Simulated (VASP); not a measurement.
# AlCN (P-6m2) in VASP: notebook

Runs on AlCN. Level: PBE. Tasks: single point, relaxation of cell and atoms.

Program: VASP 6.6.1. These are calculated values, not measurements. Logs are shortened: lines on timing, memory, paths and dates and some standing lists are left out, and cuts for length are marked.

## 1. The cell of the first run

The structure is hexagonal, space group P-6m2 (No. 187). The conventional cell has a = 3.328 Å, b = 3.328 Å, c = 2.772 Å, α = 90.00°, β = 90.00°, γ = 120.00°. Al (site symmetry -6m2) has 6 C at 2.37 Å and 6 N at 2.37 Å and 2 Al at 2.77 Å within 3.1 Å. Within 2.5 Å of C (site symmetry -6m2) lie 3 N at 1.92 Å and 6 Al at 2.37 Å. Within 2.5 Å of N (site symmetry -6m2) lie 3 C at 1.92 Å and 6 Al at 2.37 Å.

The cell was generated, and may not be a known phase.

## 2. Single point, PBE

Contents of INCAR:

```
PREC = Accurate ; ENCUT = 600
EDIFF = 1E-6 ; ISMEAR = 0
SIGMA = 0.1 ; LREAL = False
LASPH = True ; NELM = 120
ALGO = Normal ; ISIF = 2
LWAVE = False ; LCHARG = False
GGA = PE ; NBANDS = 13
GGA_COMPAT = False
```

Contents of KPOINTS:

```
regular mesh
0
Gamma
  6 6 4
```

Contents of POSCAR:

```
AlCN
1.0
    3.3275706991      0.0000000000      0.0000000000
   -1.6637853496      2.8817607583      0.0000000000
    0.0000000000      0.0000000000      2.7715118453
Al C N
1 1 1
Direct
    0.0000000000      0.0000000000      0.0000000000
    0.6666666667      0.3333333333      0.5000000000
    0.3333333333      0.6666666667      0.5000000000
```

Potentials or basis: VASP PAW PBE potentials, release 64 (Al, C, N).

The run is started by

```console
> cat potpaw_PBE.64/Al/POTCAR potpaw_PBE.64/C/POTCAR potpaw_PBE.64/N/POTCAR > POTCAR
> mpirun -np 1 vasp_std > vasp.out
```

OUTCAR:

```text
PREC = Accurate
   ENCUT = 600
   EDIFF = 1E-6
   ISMEAR = 0
   LREAL = False
   LASPH = True
   NELM = 120
   ISIF = 2
   GGA = PE

 ion  position               nearest neighbor table
   1  0.000  0.000  0.000-   2 2.37   3 2.37   2 2.37   3 2.37   2 2.37   2 2.37   3 2.37   3 2.37
                             2 2.37   2 2.37   3 2.37   3 2.37
   2  0.667  0.333  0.500-   3 1.92   3 1.92   3 1.92   1 2.37   1 2.37   1 2.37   1 2.37   1 2.37
                             1 2.37
   3  0.333  0.667  0.500-   2 1.92   2 1.92   2 1.92   1 2.37   1 2.37   1 2.37   1 2.37   1 2.37
                             1 2.37

  LATTYP: Found a hexagonal cell.
 ALAT       =     3.3275706991
 C/A-ratio  =     0.8328934517

  Lattice vectors:

 A1 = (   3.3275706991,   0.0000000000,   0.0000000000)
 A2 = (  -1.6637853496,   2.8817607583,   0.0000000000)
 A3 = (   0.0000000000,   0.0000000000,   2.7715118453)

Analysis of symmetry for initial positions (statically):
=====================================================================
 Subroutine PRICEL returns:
 Original cell was already a primitive cell.

 Routine SETGRP: Setting up the symmetry group for a
 hexagonal supercell.

 Subroutine GETGRP returns: Found 12 space group operations
 (whereof 12 operations were pure point group operations)
 out of a pool of 24 trial point group operations.

The static configuration has the point symmetry D_3h.

Analysis of symmetry for dynamics (positions and initial velocities):
=====================================================================
 Subroutine PRICEL returns:
 Original cell was already a primitive cell.

 Routine SETGRP: Setting up the symmetry group for a
 hexagonal supercell.

 Subroutine GETGRP returns: Found 12 space group operations
 (whereof 12 operations were pure point group operations)
 out of a pool of 24 trial point group operations.

The dynamic configuration has the point symmetry D_3h.

 Subroutine INISYM returns: Found 12 space group operations
 (whereof 12 operations are pure point group operations),
 and found     1 'primitive' translations

----------------------------------------------------------------------------------------

                                     Primitive cell

  volume of cell :      26.5768

  direct lattice vectors                    reciprocal lattice vectors
     3.327570699  0.000000000  0.000000000     0.300519535  0.173505035  0.000000000
    -1.663785350  2.881760758  0.000000000     0.000000000  0.347010069  0.000000000
     0.000000000  0.000000000  2.771511845     0.000000000  0.000000000  0.360813901

  length of vectors
     3.327570699  3.327570699  2.771511845     0.347010069  0.347010069  0.360813901

  position of ions in fractional coordinates (direct lattice)
     0.000000000  0.000000000  0.000000000
     0.666666667  0.333333333  0.500000000
     0.333333333  0.666666667  0.500000000

  ion indices of the primitive-cell ions
   primitive index   ion index
                 1           1
                 2           2
                 3           3

----------------------------------------------------------------------------------------

 KPOINTS: regular mesh

Automatic generation of k-mesh.
 Grid dimensions read from file:
 generate k-points for:    6    6    4

 Generating k-lattice:

  Cartesian coordinates                     Fractional coordinates (reciprocal lattice)
     0.050086589  0.028917506  0.000000000     0.166666667  0.000000000  0.000000000
     0.000000000  0.057835012  0.000000000     0.000000000  0.166666667  0.000000000
     0.000000000  0.000000000  0.090203475     0.000000000  0.000000000  0.250000000

  Length of vectors
     0.057835012  0.057835012  0.090203475

  Shift w.r.t. Gamma in fractional coordinates (k-lattice)
     0.000000000  0.000000000  0.000000000

 Subroutine IBZKPT returns following result:
 ===========================================

 Found     21 irreducible k-points:

 Following reciprocal coordinates:
            Coordinates               Weight
  0.000000  0.000000  0.000000      1.000000
  0.166667  0.000000  0.000000      6.000000
  0.333333 -0.000000  0.000000      6.000000
  0.500000  0.000000  0.000000      3.000000
  0.166667  0.166667  0.000000      6.000000
  0.333333  0.166667  0.000000     12.000000
[... 13 lines left out ...]
  0.333333  0.166667  0.500000     12.000000
  0.333333  0.333333  0.500000      2.000000
   k-points           NKPTS =     21   k-points in BZ     NKDIM =     21   number of bands    NBANDS=     13
   number of dos      NEDOS =    301   number of ions     NIONS =      3
   total plane-waves  NPLWV =  18816
   dimension x,y,z NGX =    28 NGY =   28 NGZ =   24
   dimension x,y,z NGXF=    56 NGYF=   56 NGZF=   48
   ions per type =               1   1   1
   NGX,Y,Z   is equivalent  to a cutoff of  13.99, 13.99, 14.40 a.u.
   NGXF,Y,Z  is equivalent  to a cutoff of  27.98, 27.98, 28.79 a.u.
 SYSTEM =  unknown system
[... 73 lines left out ...]
      7       8.5306      2.00000
      8      11.1120      0.00000
      9      12.3751      0.00000
     10      14.6495      0.00000
     11      21.9119      0.00000
     12      21.9119      0.00000
     13      24.5317      0.00000

 k-point     2 :       0.1667    0.0000    0.0000
  band No.  band energies     occupation
      1      -9.1204      2.00000
      2       0.2181      2.00000
      3       3.2530      2.00000
      4       5.0946      2.00000
      5       6.3084      2.00000
      6       8.2505      2.00000
      7       9.8027      1.27900
      8      11.9768      0.00000
      9      12.5674      0.00000
     10      15.8133      0.00000
     11      20.7330      0.00000
     12      21.2878      0.00000
     13      23.0379      0.00000

 k-point     3 :       0.3333   -0.0000    0.0000
  band No.  band energies     occupation
      1      -8.1271      2.00000
      2      -2.4819      2.00000
      3       2.3547      2.00000
      4       4.4922      2.00000
      5       7.0161      2.00000
      6      10.3866      0.00000
      7      11.0126      0.00000
      8      12.1931      0.00000
      9      14.2317      0.00000
     10      16.7555      0.00000
     11      19.4232      0.00000
     12      20.1647      0.00000
     13      21.1961      0.00000

 k-point     4 :       0.5000    0.0000    0.0000
  band No.  band energies     occupation
      1      -7.2823      2.00000
      2      -3.9401      2.00000
      3       2.0114      2.00000
      4       4.1044      2.00000
      5       7.5444      2.00000
      6      10.3513      0.00000
      7      12.2462      0.00000
      8      13.5698      0.00000
      9      14.8279      0.00000
     10      15.8105      0.00000
     11      18.9198      0.00000
     12      19.4610      0.00000
     13      20.5252      0.00000

 k-point     5 :       0.1667    0.1667    0.0000
  band No.  band energies     occupation
      1      -8.4341      2.00000
      2      -1.6075      2.00000
      3       1.5353      2.00000
      4       6.5792      2.00000
      5       6.8078      2.00000
      6       8.1801      2.00000
      7      11.2965      0.00000
      8      11.9705      0.00000
      9      13.8455      0.00000
     10      16.8645      0.00000
     11      19.8226      0.00000
     12      20.2070      0.00000
     13      21.3539      0.00000
[... 209 lines left out ...]
 k-point    19 :       0.1667    0.1667    0.5000
  band No.  band energies     occupation
      1      -6.9287      2.00000
      2      -0.0742      2.00000
      3       0.6441      2.00000
      4       2.8817      2.00000
      5       6.8335      2.00000
      6       7.7752      2.00000
      7       9.8174      1.11922
      8      11.8031      0.00000
      9      13.0447      0.00000
     10      16.4174      0.00000
     11      17.0360      0.00000
     12      18.9742      0.00000
     13      23.6573      0.00000

 k-point    20 :       0.3333    0.1667    0.5000
  band No.  band energies     occupation
      1      -6.0873      2.00000
      2      -1.6849      2.00000
      3       1.8164      2.00000
      4       2.1104      2.00000
      5       4.8553      2.00000
      6       8.0945      2.00000
      7      10.1311      0.00002
      8      11.6170      0.00000
      9      14.4699      0.00000
     10      16.4065      0.00000
     11      16.6024      0.00000
     12      20.0949      0.00000
     13      25.9967      0.00000

 k-point    21 :       0.3333    0.3333    0.5000
  band No.  band energies     occupation
      1      -5.7203      2.00000
      2      -1.9380      2.00000
      3       0.7762      2.00000
      4       3.2209      2.00000
      5       3.9242      2.00000
      6       8.8445      2.00000
      7      10.4317      0.00000
      8      10.9046      0.00000
      9      13.7976      0.00000
     10      16.4794      0.00000
     11      18.0030      0.00000
     12      19.7300      0.00000
     13      27.0850      0.00000

------------------------ aborting loop because EDIFF is reached ----------------------------------------

  FORCE on cell =-STRESS in cart. coord.  units (eV):
  Direction    XX          YY          ZZ          XY          YZ          ZX
  --------------------------------------------------------------------------------------
  -------------------------------------------------------------------------------------
  Total       -0.0437567     -0.0437567     -0.0291441      0.0000000      0.0000000      0.0000000
  in kB       -2.6378681     -2.6378681     -1.7569507      0.0000000      0.0000000      0.0000000
  external PRESSURE =      -2.3442290 kB  Pullay stress =       0.0000000 kB

 VOLUME and BASIS-vectors are now :
 -----------------------------------------------------------------------------
  energy-cutoff  :      600.00
  volume of cell :       26.58
      direct lattice vectors                 reciprocal lattice vectors
     3.327570699  0.000000000  0.000000000     0.300519535  0.173505035  0.000000000
    -1.663785350  2.881760758  0.000000000     0.000000000  0.347010069  0.000000000
     0.000000000  0.000000000  2.771511845     0.000000000  0.000000000  0.360813901

 POSITION                                       TOTAL-FORCE (eV/Angst)
 -----------------------------------------------------------------------------------
      0.00000      0.00000      0.00000        -0.000000      0.000000      0.000000
      1.66379      0.96059      1.38576        -0.000000     -0.000000      0.000000
     -0.00000      1.92117      1.38576         0.000000     -0.000000      0.000000
 -----------------------------------------------------------------------------------
    total drift:                                0.000000     -0.000000     -0.000000

  FREE ENERGIE OF THE ION-ELECTRON SYSTEM (eV)
  ---------------------------------------------------
  free  energy   TOTEN  =       -15.7222348665 eV

  energy  without entropy=      -15.7148161049  energy(sigma->0) =      -15.71852549
```

Wall time 12 s (1 thread of Intel Xeon 8481C, shared host); peak memory 0.14 GiB.

Results:

- Free energy: -15.7222 eV
- Pressure: -0.2 GPa
- Band gap on the k mesh: zero (bands 6 and 7 overlap by 1.88 eV)

Caveat: the k points lie up to 0.57 Å⁻¹ apart, too coarse for converged energies and pressures of a metal.

## 3. Single point, PBE, collinear spin, ferromagnetic start

This run uses another cell than the first one, of 14.42 Å³/atom.

Contents of INCAR:

```
SYSTEM = AlCN
  PREC = Accurate
  ENCUT = 600
  EDIFF = 1E-6
  ISMEAR = 0
  SIGMA = 0.1
  LREAL = .False.
  LASPH = .True.
  NELM = 200
  ALGO = Normal
  ISIF = 2
  LWAVE = .False.
  LCHARG = .False.
  ISPIN = 2
  MAGMOM = 0 1 1
  LORBIT = 11
  GGA = PE
  NBANDS = 17
  GGA_COMPAT = .False.
```

Contents of KPOINTS:

```
Automatic mesh
0
Gamma
  6 6 4
  0 0 0
```

Contents of POSCAR:

```
AlCN
1.0
    3.5327558000      0.0000000000      0.0000000000
   -1.7663779000      3.0594562700      0.0000000000
    0.0000000000      0.0000000000      4.0029127000
Al C N
1 1 1
Direct
    0.0000000000      0.0000000000      0.0000000000
    0.6666666700      0.3333333300      0.5000000000
    0.3333333300      0.6666666700      0.5000000000
```

Potentials or basis: VASP PAW PBE potentials, release 64 (Al, C, N).

The run is started by

```console
> cat potpaw_PBE.64/Al/POTCAR potpaw_PBE.64/C/POTCAR potpaw_PBE.64/N/POTCAR > POTCAR
> mpirun -np 1 vasp_std > vasp.out
```

It took 40 s on 1 thread of Intel Xeon 8481C, shared host; peak memory 0.19 GiB.

The run converged. Its results:

* Free energy: -13.9283 eV
* Pressure: -21.9 GPa
* Band gap on the k mesh: zero (filled and empty bands overlap)
* Net moment: 0.00 μB per cell
* Valence electrons inside the program's atomic spheres: Al 0.64; C 2.02; N 3.36

Stress tensor (GPa, compression positive):
```
-23.27   0.00   0.00
  0.00 -23.27   0.00
  0.00   0.00 -19.15
```

Levels at points of the mesh, in eV from the Fermi level:
Spin up:
| k point | band 2 | band 3 | band 4 | band 5 | band 6 | band 7 | band 8 | band 9 | band 10 | band 11 |
| --- | --- | --- | --- | --- | --- | --- | --- | --- | --- | --- |
| (0.00, 0.00, 0.00) | -6.38 | -4.08 | -3.09 | -3.09 | -2.92 | 1.69 | 1.69 | 1.95 | 7.10 | 7.97 |
| (0.50, 0.00, 0.00) | -10.07 | -4.37 | -3.26 | -2.18 | -0.32 | 0.65 | 1.20 | 3.97 | 4.63 | 5.47 |
| (0.00, 0.00, 0.50) | -7.37 | -5.88 | -2.99 | -2.99 | 0.95 | 2.08 | 2.08 | 2.70 | 4.42 | 7.07 |
| (0.50, 0.00, 0.50) | -9.72 | -4.20 | -4.18 | -3.43 | -2.02 | 1.14 | 3.55 | 4.57 | 4.85 | 4.86 |
Spin down:
```csv
k point,band 4,band 5,band 6,band 7,band 8,band 9
"(0.00, 0.00, 0.00)",-3.09,-3.09,-2.92,1.69,1.69,1.95
"(0.50, 0.00, 0.00)",-3.26,-2.18,-0.32,0.65,1.20,3.97
"(0.00, 0.00, 0.50)",-2.99,-2.99,0.95,2.08,2.08,2.70
"(0.50, 0.00, 0.50)",-4.18,-3.43,-2.02,1.14,3.55,4.57
```

Caveat: the k points lie up to 0.39 Å⁻¹ apart, too coarse for converged energies and pressures of a metal.

## 4. Relaxation of cell and atoms, PBE

Contents of INCAR:

```
PREC = Accurate
ENCUT = 600
EDIFF = 1E-7
ISMEAR = 0
SIGMA = 0.1
LREAL = F
LASPH = T
NELM = 120
ALGO = Normal
ISIF = 3
LWAVE = F
LCHARG = F
GGA = PE
IBRION = 2
NSW = 90
EDIFFG = -0.04
GGA_COMPAT = F
NELMIN = 4
```

Contents of KPOINTS:

```
regular mesh
0
Gamma
  6 6 6
```

Contents of POSCAR:

```
AlCN
1.0
    3.3275706991      0.0000000000      0.0000000000
   -1.6637853496      2.8817607583      0.0000000000
    0.0000000000      0.0000000000      2.7715118453
Al C N
1 1 1
Direct
    0.0000000000      0.0000000000      0.0000000000
    0.6666666667      0.3333333333      0.5000000000
    0.3333333333      0.6666666667      0.5000000000
```

The run is started by

```console
> cat potpaw_PBE.64/Al/POTCAR potpaw_PBE.64/C/POTCAR potpaw_PBE.64/N/POTCAR > POTCAR
> mpirun -np 1 vasp_std > vasp.out
```

Run time: 31 s. Hardware: 1 thread of Intel Xeon 8481C, shared host; peak memory 0.15 GiB.

It converged, with:

| Item | Value |
| --- | --- |
| Free energy | -15.6982 eV |
| Relaxed volume | 8.87 Å³/atom |
| Relaxed cell | a = 3.307 Å, b = 3.307 Å, c = 2.810 Å, α = 90.00°, β = 90.00°, γ = 120.00° |
| Space group after relaxing (to 0.1 Å) | P-6m2 (No. 187) |
| Energy gained by relaxing | 3.4 meV/atom |
| Ionic steps | 4 |
| Pressure after relaxing | -0.1 GPa |
| Band gap on the k mesh | zero (bands 6 and 7 overlap by 1.80 eV) |

Step by step:
| step | energy change (eV) | largest force (eV/Å) | pressure (GPa) | volume (Å³) |
| --- | --- | --- | --- | --- |
| 1 | 0.0000 | 0.0000 | -0.63 | 26.58 |
| 2 | -0.0087 | 0.0000 | 1.26 | 26.44 |
| 3 | -0.0100 | 0.0000 | 0.72 | 26.48 |
| 4 | -0.0102 | 0.0000 | -0.14 | 26.62 |

Final structure:
```cif
data_structure
_symmetry_space_group_name_H-M 'P 1'
_symmetry_Int_Tables_number 1
_cell_length_a 3.3071
_cell_length_b 3.3071
_cell_length_c 2.8102
_cell_angle_alpha 90.000
_cell_angle_beta 90.000
_cell_angle_gamma 120.000
_cell_volume 26.62
loop_
_atom_site_label
_atom_site_type_symbol
_atom_site_fract_x
_atom_site_fract_y
_atom_site_fract_z
_atom_site_occupancy
Al1 Al 0.00000 0.00000 0.00000 1
C1 C 0.66667 0.33333 0.50000 1
N1 N 0.33333 0.66667 0.50000 1
```

Levels at points of the mesh, in eV from the Fermi level:
```
           k point  band 3  band 4  band 5  band 6  band 7  band 8  band 9  band 10
(0.00, 0.00, 0.00)   -5.86   -5.86   -4.04   -1.12   -1.12    1.25    2.55     4.72
(0.50, 0.00, 0.00)   -7.78   -5.55   -2.46    0.41    2.52    3.96    5.09     5.66
(0.00, 0.00, 0.50)   -5.66   -5.04   -5.04   -0.36    0.24    0.24    4.59     7.69
(0.50, 0.00, 0.50)   -7.50   -6.79   -5.48   -3.68    1.96    3.59    4.36     4.67
```

Caveat: the k points lie up to 0.37 Å⁻¹ apart in the final cell, too coarse for converged energies and pressures of a metal.

## 5. Single point, PBE, collinear spin, ferromagnetic start

This run uses another cell than the first one, of 8.88 Å³/atom.

Contents of INCAR:

```
SYSTEM = AlCN
PREC = Accurate ; ENCUT = 600
EDIFF = 1E-6 ; ISMEAR = 0
SIGMA = 0.1 ; LREAL = .FALSE.
LASPH = .TRUE. ; NELM = 200
ALGO = Normal ; ISIF = 2
LWAVE = .FALSE. ; LCHARG = .FALSE.
ISPIN = 2 ; MAGMOM = 0 1 1
LORBIT = 11 ; GGA = PE
NBANDS = 17 ; GGA_COMPAT = .FALSE.
```

Contents of KPOINTS:

```
regular mesh
0
G
  6 6 6
  0 0 0
```

Contents of POSCAR:

```
AlCN
1.0
    3.3079749576      0.0000000000      0.0000000000
   -1.6539874788      2.8647903483      0.0000000000
    0.0000000000      0.0000000000      2.8103088041
Al C N
1 1 1
Direct
    0.0000000000      0.0000000000      0.0000000000
    0.6666666667      0.3333333333      0.5000000000
    0.3333333333      0.6666666667      0.5000000000
```

The run is started by

```console
> cat potpaw_PBE.64/Al/POTCAR potpaw_PBE.64/C/POTCAR potpaw_PBE.64/N/POTCAR > POTCAR
> mpirun -np 1 vasp_std > vasp.out
```

It took 23 s on 1 thread of Intel Xeon 8481C, shared host; peak memory 0.17 GiB.

It converged, with:

```yaml
Free_energy: -15.6982 eV
Pressure: -0.2 GPa
Band_gap_on_the_k_mesh: zero (filled and empty bands overlap)
Net_moment: 0.00 μB per cell
Valence_electrons_inside_the_program's_atomic_spheres: Al 0.63; C 2.21; N 3.53
```

Stress tensor (GPa, compression positive):
```
-0.30  0.00  0.00
 0.00 -0.30  0.00
 0.00  0.00 -0.16
```

Levels at points of the mesh, in eV from the Fermi level:
Spin up:
| k point | band 2 | band 3 | band 4 | band 5 | band 6 | band 7 | band 8 | band 9 | band 10 | band 11 |
| --- | --- | --- | --- | --- | --- | --- | --- | --- | --- | --- |
| (0.00, 0.00, 0.00) | -7.14 | -5.85 | -5.85 | -4.04 | -1.12 | -1.12 | 1.24 | 2.55 | 4.73 | 12.15 |
| (0.50, 0.00, 0.00) | -13.71 | -7.77 | -5.55 | -2.46 | 0.41 | 2.52 | 3.95 | 5.09 | 5.67 | 8.97 |
| (0.00, 0.00, 0.50) | -10.48 | -5.66 | -5.04 | -5.04 | -0.36 | 0.24 | 0.24 | 4.59 | 7.68 | 7.85 |
| (0.50, 0.00, 0.50) | -11.95 | -7.50 | -6.79 | -5.48 | -3.68 | 1.95 | 3.59 | 4.36 | 4.67 | 7.02 |
Spin down:
```tsv
k point	band 4	band 5	band 6	band 7	band 8	band 9
(0.00, 0.00, 0.00)	-5.85	-4.04	-1.12	-1.12	1.24	2.55
(0.50, 0.00, 0.00)	-5.55	-2.46	0.41	2.52	3.95	5.09
(0.00, 0.00, 0.50)	-5.04	-5.04	-0.36	0.24	0.24	4.59
(0.50, 0.00, 0.50)	-6.79	-5.48	-3.68	1.95	3.59	4.36
```

Caveat: the k points lie up to 0.37 Å⁻¹ apart, too coarse for converged energies and pressures of a metal.

## 6. Overview

| task | spin | cell | k mesh | gap on the mesh (eV) | pressure (GPa) | moment (μB) |
| --- | --- | --- | --- | --- | --- | --- |
| single point | off | a = 3.328, b = 3.328, c = 2.772 Å, angles 90.0, 90.0, 120.0°, 3 atoms | 6 × 6 × 4 | none | -0.2 | - |
| single point | collinear, ferromagnetic start | a = 3.533, b = 3.533, c = 4.003 Å, angles 90.0, 90.0, 120.0°, 3 atoms | 6 × 6 × 4 | none | -21.9 | 0.00 |
| relaxation of cell and atoms | off | relaxed from a = 3.328, b = 3.328, c = 2.772 Å, angles 90.0, 90.0, 120.0°, 3 atoms | 6 × 6 × 6 | none | -0.1 | - |
| single point | collinear, ferromagnetic start | a = 3.308, b = 3.308, c = 2.810 Å, angles 90.0, 90.0, 120.0°, 3 atoms | 6 × 6 × 6 | none | -0.2 | 0.00 |

Alike in all rows: level PBE; potentials or basis VASP PAW PBE potentials, release 64 (Al, C, N); cutoff (eV) 600; smearing gaussian 0.1 eV.

Caveats: all runs use coarse meshes.

Total energies depend on the potentials used, so only differences within one code and one set of settings carry meaning.
